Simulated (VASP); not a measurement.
Write the native input for VASP 6.6.1 that does the following.

```
Task                   : electric field gradients
Functional             : PBE
Potentials or basis    : VASP PAW PBE potentials, release 64 (Ti_sv)
Cutoff                 : 520 eV
k mesh                 : 15 × 15 × 15
Occupations            : fermi-dirac, width 0.05 eV
Spin                   : no spin polarisation
Dipole correction      : no
Further INCAR settings : ALGO = Normal; EDIFF = 1e-08; NBANDS = 12
```

The structure of Ti lies in POSCAR:

```
Ti
1.0
    2.6800673601      0.0000000000      0.0000000000
    0.0000000000      2.6800673601      0.0000000000
    0.0000000000      0.0000000000      2.6404604533
Ti
1
Direct
    0.0000000000      0.0000000000      0.0000000000
```

This isn't the form of Ti at room conditions, which is hcp.

This cell differs from its parent crystal: x and y stretched by +1.5 %, z held.

The input as run:

INCAR

```
  PREC = Accurate
  ENCUT = 520
  EDIFF = 1E-8
  ISMEAR = -1
  SIGMA = 0.05
  LREAL = False
  LASPH = True
  NELM = 100
  ALGO = Normal
  ISIF = 2
  LWAVE = False
  LCHARG = False
  GGA = PE
  LEFG = True
  NBANDS = 12
```

KPOINTS

```
Automatic mesh
0
Gamma
  15 15 15
```

Potentials or basis: VASP PAW PBE potentials, release 64 (Ti_sv).

Run with:

```console
$ cat potpaw_PBE.64/Ti_sv/POTCAR > POTCAR
$ mpirun -np 1 vasp_std > vasp.out
```

Results of the run:

* Pressure: -2.3 GPa
* Band gap on the k mesh: zero (bands 6 and 7 overlap by 1.82 eV)
* Largest electric field gradient by atom: Ti +5.2 V/Å²

Caveat: the cell differs from its parent crystal (x and y stretched by +1.5 %, z held); without QUAD_EFG the Cq values of the log hold for a quadrupole moment of 1 mb, not for the nuclei.

Run time: 75 s on 1 thread of Intel Xeon 8259CL, on a shared host, peak memory 0.17 GiB.
